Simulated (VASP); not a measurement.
# BaMo (P4/mmm) in VASP: single point with PBE

Aim: the single point of BaMo with PBE.

All numbers are computed with VASP 6.6.1; they aren't measurements. Logs are shortened: lines on timing, memory, paths and dates and some standing lists are left out, and cuts for length are marked.

## (1) The cell of the first run

Symmetry: P4/mmm, No. 123, tetragonal system. Conventional cell: a = 4.242 Å, b = 4.242 Å, c = 2.961 Å, α = 90.00°, β = 90.00°, γ = 90.00°. Ba (site symmetry 4/mmm) has 2 Ba at 2.96 Å and 8 Mo at 3.35 Å within 3.9 Å. Within 3.9 Å of Mo (site symmetry 4/mmm) lie 2 Mo at 2.96 Å and 8 Ba at 3.35 Å.

The cell was generated, and may not be a known phase.

## (2) Single point, PBE

File INCAR:

```
SYSTEM = BaMo
ALGO = Normal ; EDIFF = 1E-6
ENCUT = 500 ; GGA = PE
GGA_COMPAT = .FALSE. ; ISIF = 2
ISMEAR = 0 ; LASPH = .TRUE.
LCHARG = .FALSE. ; LREAL = .FALSE.
LWAVE = .FALSE. ; NBANDS = 19
NELM = 120 ; PREC = Accurate
SIGMA = 0.1
```

File KPOINTS:

```
k-points
0
G
  4 4 6
  0 0 0
```

File POSCAR:

```
BaMo
1.0
    4.2422461125      0.0000000000      0.0000000000
    0.0000000000      4.2422461125      0.0000000000
    0.0000000000      0.0000000000      2.9609385580
Ba Mo
1 1
Direct
    0.0000000000      0.0000000000      0.0000000000
    0.5000000000      0.5000000000      0.5000000000
```

Potentials or basis: VASP PAW PBE potentials, release 64 (Ba_sv, Mo_sv).

On the command line:

```sh
> cat potpaw_PBE.64/Ba_sv/POTCAR potpaw_PBE.64/Mo_sv/POTCAR > POTCAR
> mpirun -np 1 vasp_std > vasp.out
```

OUTCAR:

```text
SYSTEM = BaMo
   EDIFF = 1E-6
   ENCUT = 500
   GGA = PE
   ISIF = 2
   ISMEAR = 0
   LASPH = .TRUE.
   LREAL = .FALSE.
   NELM = 120
   PREC = Accurate

 ion  position               nearest neighbor table
   1  0.000  0.000  0.000-   2 3.35   2 3.35   2 3.35   2 3.35   2 3.35   2 3.35   2 3.35   2 3.35

   2  0.500  0.500  0.500-   1 3.35   1 3.35   1 3.35   1 3.35   1 3.35   1 3.35   1 3.35   1 3.35

  LATTYP: Found a simple tetragonal cell.
 ALAT       =     4.2422461125
 C/A-ratio  =     0.6979648232

  Lattice vectors:

 A1 = (   4.2422461125,   0.0000000000,   0.0000000000)
 A2 = (   0.0000000000,   4.2422461125,   0.0000000000)
 A3 = (   0.0000000000,   0.0000000000,   2.9609385580)

Analysis of symmetry for initial positions (statically):
=====================================================================
 Subroutine PRICEL returns:
 Original cell was already a primitive cell.

 Routine SETGRP: Setting up the symmetry group for a
 simple tetragonal supercell.

 Subroutine GETGRP returns: Found 16 space group operations
 (whereof 16 operations were pure point group operations)
 out of a pool of 16 trial point group operations.

The static configuration has the point symmetry D_4h.

Analysis of symmetry for dynamics (positions and initial velocities):
=====================================================================
 Subroutine PRICEL returns:
 Original cell was already a primitive cell.

 Routine SETGRP: Setting up the symmetry group for a
 simple tetragonal supercell.

 Subroutine GETGRP returns: Found 16 space group operations
 (whereof 16 operations were pure point group operations)
 out of a pool of 16 trial point group operations.

The dynamic configuration has the point symmetry D_4h.

 Subroutine INISYM returns: Found 16 space group operations
 (whereof 16 operations are pure point group operations),
 and found     1 'primitive' translations

----------------------------------------------------------------------------------------

                                     Primitive cell

  volume of cell :      53.2870

  direct lattice vectors                    reciprocal lattice vectors
     4.242246113  0.000000000  0.000000000     0.235724183  0.000000000  0.000000000
     0.000000000  4.242246113  0.000000000     0.000000000  0.235724183  0.000000000
     0.000000000  0.000000000  2.960938558     0.000000000  0.000000000  0.337730750

  length of vectors
     4.242246113  4.242246113  2.960938558     0.235724183  0.235724183  0.337730750

  position of ions in fractional coordinates (direct lattice)
     0.000000000  0.000000000  0.000000000
     0.500000000  0.500000000  0.500000000

  ion indices of the primitive-cell ions
   primitive index   ion index
                 1           1
                 2           2

----------------------------------------------------------------------------------------

 KPOINTS: k-points

Automatic generation of k-mesh.
 Grid dimensions read from file:
 generate k-points for:    4    4    6

 Generating k-lattice:

  Cartesian coordinates                     Fractional coordinates (reciprocal lattice)
     0.058931046  0.000000000  0.000000000     0.250000000  0.000000000  0.000000000
     0.000000000  0.058931046  0.000000000     0.000000000  0.250000000  0.000000000
     0.000000000  0.000000000  0.056288458     0.000000000  0.000000000  0.166666667

  Length of vectors
     0.058931046  0.058931046  0.056288458

  Shift w.r.t. Gamma in fractional coordinates (k-lattice)
     0.000000000  0.000000000  0.000000000

 Subroutine IBZKPT returns following result:
 ===========================================

 Found     24 irreducible k-points:

 Following reciprocal coordinates:
            Coordinates               Weight
  0.000000  0.000000  0.000000      1.000000
  0.250000  0.000000  0.000000      4.000000
  0.500000  0.000000  0.000000      2.000000
  0.250000  0.250000  0.000000      4.000000
  0.500000  0.250000  0.000000      4.000000
  0.500000  0.500000  0.000000      1.000000
[... 16 lines left out ...]
  0.500000  0.250000  0.500000      4.000000
  0.500000  0.500000  0.500000      1.000000
   k-points           NKPTS =     24   k-points in BZ     NKDIM =     24   number of bands    NBANDS=     19
   number of dos      NEDOS =    301   number of ions     NIONS =      2
   total plane-waves  NPLWV =  24576
   dimension x,y,z NGX =    32 NGY =   32 NGZ =   24
   dimension x,y,z NGXF=    64 NGYF=   64 NGZF=   48
   ions per type =               1   1
   NGX,Y,Z   is equivalent  to a cutoff of  12.54, 12.54, 13.48 a.u.
   NGXF,Y,Z  is equivalent  to a cutoff of  25.08, 25.08, 26.95 a.u.
 SYSTEM =  BaMo
   PREC   = accura    normal or accurate (medium, high low for compatibility)
   ISTART =      0    job   : 0-new  1-cont  2-samecut
   ICHARG =      2    charge: 1-file 2-atom 10-const
   ISPIN  =      1    spin polarized calculation?
   LNONCOLLINEAR =      F non collinear calculations
   LSORBIT =      F    spin-orbit coupling
   LASPH  =      T    aspherical Exc in radial PAW
   ENCUT  =  500.0 eV  36.75 Ry    6.06 a.u.   7.73  7.73  5.40*2*pi/ulx,y,z
   NELM   =    120;   NELMIN=  2; NELMDL= -5     # of ELM steps
   EDIFF  = 0.1E-05   stopping-criterion for ELM
   LREAL  =      F    real-space projection
   EDIFFG = 0.1E-04   stopping-criterion for IOM
   NSW    =      0    number of steps for IOM
   IBRION =     -1    ionic relax: 0-MD 1-quasi-New 2-CG
   NFREE  =      0    steps in history (QN), initial steepest desc. (CG)
   ISIF   =      2    stress and relaxation
   ISYM   =      2    0-nonsym 1-usesym 2-fastsym
   POTIM  = 0.5000    time-step for ionic-motion
   TEBEG  =    0.0;   TEEND  =   0.0 temperature during run
   PSTRESS=    0.0 pullay stress
   NELECT =      24.0000    total number of electrons
   NUPDOWN=      -1.0000    fix difference up-down
   EMIN   =  10.00;   EMAX   =-10.00  energy-range for DOS
   EFERMI =   0.00;   METHOD = LEGACY
   ISMEAR =     0;   SIGMA  =   0.10  broadening in eV -4-tet -1-fermi 0-gaus
   EFERMI_NEDOS =   21; number of points for ismear=-14 and -15
   IALGO  =     38    algorithm
   IMIX   =      4    mixing-type and parameters
     AMIX     =   0.40;   BMIX     =  1.00
     AMIX_MAG =   1.60;   BMIX_MAG =  1.00
  volume/ion in A,a.u.               =      26.64       179.80
  Fermi-wavevector in a.u.,A,eV,Ry     =   1.254888  2.371394 21.425682  1.574743
  Thomas-Fermi vector in A             =   2.388671
   LORBIT       =      0    0 simple, 1 ext, 2 COOP (PROOUT), +10 PAW based schemes
   GGA     = PE    functional components
   LHFCALC =     F    Hartree Fock is set to
   AEXX    =    0.0000 exact exchange contribution
   IVDW    =     0    specifies the selected vdW correction
   LEPSILON=     F    determine dielectric tensor
   LRPA    =     F    only Hartree local field effects (RPA)
 non-spin polarized calculation
 Gauss-broadening in eV      SIGMA  =   0.10
  energy-cutoff  :      500.00
  volume of cell :       53.29
 maximum number of plane-waves:      1366
 NGX is ok and might be reduce to    32
   NGX = 15   NGY = 15   NGZ = 11

 number of electron      24.0000002 magnetization

 Free energy of the ion-electron system (eV)
  ---------------------------------------------------
  ext. energy  EPLUGINS =         0.00000000
  ---------------------------------------------------
  free energy    TOTEN  =        -9.31703429 eV

  energy without entropy =       -9.30182924  energy(sigma->0) =       -9.30943177

 E-fermi :   5.5498     XC(G=0): -10.5997

 val. band max:        5.4719041996   @ k =   0.5000   0.0000   0.1667
 cond. band min:       5.5543876343   @ k =   0.5000   0.0000   0.1667
 fundamental gap:      0.0824834347
 Fermi energy:         5.5497930191

 k-point     1 :       0.0000    0.0000    0.0000
  band No.  band energies     occupation
      1     -54.9973      2.00000
      2     -29.0872      2.00000
      3     -29.0872      2.00000
      4     -28.8672      2.00000
      5     -22.2190      2.00000
      6      -7.1625      2.00000
[... 11 lines left out ...]
     18      11.6391      0.00000
     19      12.7874      0.00000

 k-point     2 :       0.2500    0.0000    0.0000
  band No.  band energies     occupation
      1     -54.9972      2.00000
      2     -29.0942      2.00000
      3     -29.0865      2.00000
      4     -28.8670      2.00000
      5     -22.1949      2.00000
      6      -7.4995      2.00000
[... 11 lines left out ...]
     18      11.3677      0.00000
     19      14.0474      0.00000

 k-point     3 :       0.5000    0.0000    0.0000
  band No.  band energies     occupation
      1     -54.9970      2.00000
      2     -29.1012      2.00000
      3     -29.0859      2.00000
      4     -28.8668      2.00000
      5     -22.1706      2.00000
      6      -7.8008      2.00000
[... 11 lines left out ...]
     18      11.2606      0.00000
     19      13.3226      0.00000

 k-point     4 :       0.2500    0.2500    0.0000
  band No.  band energies     occupation
      1     -54.9970      2.00000
      2     -29.0935      2.00000
      3     -29.0917      2.00000
      4     -28.8668      2.00000
      5     -22.1797      2.00000
      6      -7.5100      2.00000
[... 11 lines left out ...]
     18      12.6891      0.00000
     19      13.9403      0.00000

 k-point     5 :       0.5000    0.2500    0.0000
  band No.  band energies     occupation
      1     -54.9969      2.00000
      2     -29.0987      2.00000
      3     -29.0910      2.00000
      4     -28.8666      2.00000
      5     -22.1645      2.00000
      6      -7.7030      2.00000
[... 11 lines left out ...]
     18      11.7581      0.00000
     19      13.9428      0.00000
[... 334 lines left out ...]
      2     -29.3141      2.00000
      3     -29.0469      2.00000
      4     -29.0376      2.00000
      5     -21.1703      2.00000
      6      -9.7240      2.00000
[... 11 lines left out ...]
     18      10.7540      0.00000
     19      13.0279      0.00000

 k-point    22 :       0.2500    0.2500    0.5000
  band No.  band energies     occupation
      1     -54.9540      2.00000
      2     -29.3144      2.00000
      3     -29.0422      2.00000
      4     -29.0420      2.00000
      5     -21.1677      2.00000
      6      -9.7476      2.00000
[... 11 lines left out ...]
     18      12.3331      0.00000
     19      13.0007      0.00000

 k-point    23 :       0.5000    0.2500    0.5000
  band No.  band energies     occupation
      1     -54.9539      2.00000
      2     -29.3134      2.00000
      3     -29.0463      2.00000
      4     -29.0416      2.00000
      5     -21.1560      2.00000
      6      -9.7200      2.00000
[... 11 lines left out ...]
     18      12.7989      0.00000
     19      13.7423      0.00000

 k-point    24 :       0.5000    0.5000    0.5000
  band No.  band energies     occupation
      1     -54.9538      2.00000
      2     -29.3128      2.00000
      3     -29.0456      2.00000
      4     -29.0456      2.00000
      5     -21.1416      2.00000
      6      -9.7159      2.00000
[... 11 lines left out ...]
     18      13.3519      0.00000
     19      14.0767      0.00000

------------------------ aborting loop because EDIFF is reached ----------------------------------------

  FORCE on cell =-STRESS in cart. coord.  units (eV):
  Direction    XX          YY          ZZ          XY          YZ          ZX
  --------------------------------------------------------------------------------------
  -------------------------------------------------------------------------------------
  Total        0.5374647      0.5374647      0.8411705      0.0000000     -0.0000000      0.0000000
  in kB       16.1599291     16.1599291     25.2914379      0.0000000     -0.0000000      0.0000000
  external PRESSURE =      19.2037653 kB  Pullay stress =       0.0000000 kB

 VOLUME and BASIS-vectors are now :
 -----------------------------------------------------------------------------
  energy-cutoff  :      500.00
  volume of cell :       53.29
      direct lattice vectors                 reciprocal lattice vectors
     4.242246113  0.000000000  0.000000000     0.235724183  0.000000000  0.000000000
     0.000000000  4.242246113  0.000000000     0.000000000  0.235724183  0.000000000
     0.000000000  0.000000000  2.960938558     0.000000000  0.000000000  0.337730750

 POSITION                                       TOTAL-FORCE (eV/Angst)
 -----------------------------------------------------------------------------------
      0.00000      0.00000      0.00000         0.000000      0.000000      0.000000
      2.12112      2.12112      1.48047         0.000000      0.000000      0.000000
 -----------------------------------------------------------------------------------
    total drift:                                0.000000     -0.000000     -0.000000

  FREE ENERGIE OF THE ION-ELECTRON SYSTEM (eV)
  ---------------------------------------------------
  free  energy   TOTEN  =        -9.3170342936 eV

  energy  without entropy=       -9.3018292412  energy(sigma->0) =       -9.30943177
```

It took 10 s on 1 thread of Intel Xeon (Emerald Rapids), shared host; peak memory 0.18 GiB.

What came out:

```
Free energy            : -9.3170 eV
Pressure               : 1.9 GPa
Band gap on the k mesh : zero (bands 12 and 13 overlap by 0.86 eV)
```

Caveat: the k points lie up to 0.37 Å⁻¹ apart, too coarse for converged energies and pressures of a metal; spin-orbit coupling is left out, which moves the levels of the heavy elements.

The gap in the log of VASP goes by the Fermi energy; the results here count the filled bands.